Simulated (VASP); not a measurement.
**ZnSe: single point with PBE**

ZnSe:

```
Zn Se
1.0
     0.00000    2.86588    2.86588
     2.86588    0.00000    2.86588
     2.86588    2.86588    0.00000
Zn Se
1 1
Direct
  0.00000 0.00000 0.00000
  0.25000 0.25000 0.25000
```

| Quantity | Value |
| --- | --- |
| Program | VASP 6.6.1 |
| Task | single point |
| Functional | PBE |
| Potentials or basis | VASP PAW PBE potentials, release 64 (Zn, Se) |
| Cutoff | 500 eV |
| k mesh | 8 × 8 × 8 |
| Occupations | gaussian, width 0.02 eV |
| Spin | no spin polarisation |
| Dipole correction | no |
| Further INCAR settings | ALGO = Normal; EDIFF = 1e-06; NBANDS = 16 |

| Item | Value |
| --- | --- |
| Pressure | 0.2 GPa |
| Band gap on the k mesh | 1.16 eV |

Levels at points of the mesh, in eV from the valence-band top:
| k point | band 5 | band 6 | band 7 | band 8 | band 9 | band 10 | band 11 | band 12 | band 13 | band 14 |
| --- | --- | --- | --- | --- | --- | --- | --- | --- | --- | --- |
| (0.00, 0.00, 0.00) | -6.09 | -6.09 | 0.00 | 0.00 | 0.00 | 1.16 | 5.81 | 5.81 | 5.81 | 9.80 |
| (0.50, 0.00, 0.00) | -6.07 | -5.94 | -5.02 | -0.82 | -0.82 | 2.48 | 6.38 | 6.38 | 8.48 | 10.81 |
| (0.50, 0.50, 0.00) | -6.04 | -5.92 | -4.61 | -2.07 | -2.07 | 3.06 | 3.46 | 10.50 | 11.02 | 11.02 |

Run time: 22 s on 1 thread of Intel Xeon 8481C, on a shared host, peak memory 0.17 GiB.
